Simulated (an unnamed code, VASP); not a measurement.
**One calculation of BaTiO3, two programs**

File INCAR:

```
PREC = Accurate
ENCUT = 600
EDIFF = 1E-7
ISMEAR = 0
SIGMA = 0.05
LREAL = F
LASPH = T
NELM = 150
ALGO = Normal
ISIF = 3
LWAVE = F
LCHARG = F
ISPIN = 2
MAGMOM = 0 1 0 0 0
LORBIT = 11
LMAXMIX = 4
GGA = PE
IBRION = 2
NSW = 80
EDIFFG = -0.01
KPAR = 4
```

Contents of KPOINTS:

```
regular mesh
0
Gamma
  8 8 8
```

Contents of POSCAR:

```
BaTiO3
1.0
    3.9998000000      0.0000000000      0.0000000000
    0.0000000000      3.9998000000      0.0000000000
    0.0000000000      0.0000000000      4.0180000000
Ba Ti O
1 1 3
Direct
    0.0000000000      0.0000000000      0.0000000000
    0.5000000000      0.5000000000      0.4900000000
    0.5000000000      0.5000000000      0.0190000000
    0.5000000000      0.0000000000      0.5170000000
    0.0000000000      0.5000000000      0.5170000000
```

Input for the unnamed code:

```yaml
crystal:
  lattice:
    - [3.9998, 0.0, 0.0]
    - [0.0, 3.9998, 0.0]
    - [0.0, 0.0, 4.018]
  atoms:
    - { symbol: Ba, position: [0.0, 0.0, 0.0] }
    - { symbol: Ti, position: [0.5, 0.5, 0.49], spin: 1.0 }
    - { symbol: O, position: [0.5, 0.5, 0.019] }
    - { symbol: O, position: [0.5, 0.0, 0.517] }
    - { symbol: O, position: [0.0, 0.5, 0.517] }
basis:
  ecutwfc: 420
  ecutrho_ratio: 4
kpoints:
  mp_grid: { grid: [8, 8, 8] }
hamiltonian:
  xc: pbe
scf:
  occupations: { method: gaussian, width: 0.05 }
output:
  forces: true
  stress: true
  eigenvalues: true
  populations: true
magnetization:
  spin_polarized: true
relax:
  f_tol: 0.01
  max_steps: 60
  cell: { stress_tol: 0.04 }
```

Alike in both runs: task relaxation of cell and atoms; functional PBE; k mesh 8 × 8 × 8; occupations gaussian, width 0.05 eV; collinear spin.

|  | VASP | unnamed code |
| --- | --- | --- |
| version | VASP 6.6.1 | unnamed code |
| potentials or method | VASP PAW PBE potentials, release 64 (Ba_sv, Ti_sv, O) | scalar-relativistic, plane waves, PAW |
| plane-wave cutoff (eV) | 600 | 420 |
| valence electrons in the cell | 40 | 40 |

The unnamed code gave:

```
gap on the k mesh at the Fermi level, each at its own relaxed structure (eV)  : 1.84
net moment per atom (μB)                                                      : 0.00
relaxed volume (Å³/atom)                                                      : 13.35
relaxed length of the cell vector where the two differ most in proportion (Å) : 4.202
```

Task: Estimate VASP's values.

Result: gap on the k mesh at the Fermi level, each at its own relaxed structure (eV): 1.77; net moment per atom (μB): 0.00; relaxed volume (Å³/atom): 13.47; relaxed length of the cell vector where the two differ most in proportion (Å): 4.219.

The unnamed code's warnings: seeded moment not kept.

Spin-orbit coupling is off throughout.

Cost of the runs:

- unnamed code: 5.0 min of wall time on 2 threads of an Arm Neoverse V1, started by `dft run input.yaml --threads 2 --pin off --max-ram 5120MiB --backend cpu --events-out ev --progress --plain --runs-dir out`.

Each time is that of a single run on a host shared with other jobs, which can slow it. The unnamed code's time covers its whole relaxation, of 15 steps. The unnamed code was a development build.
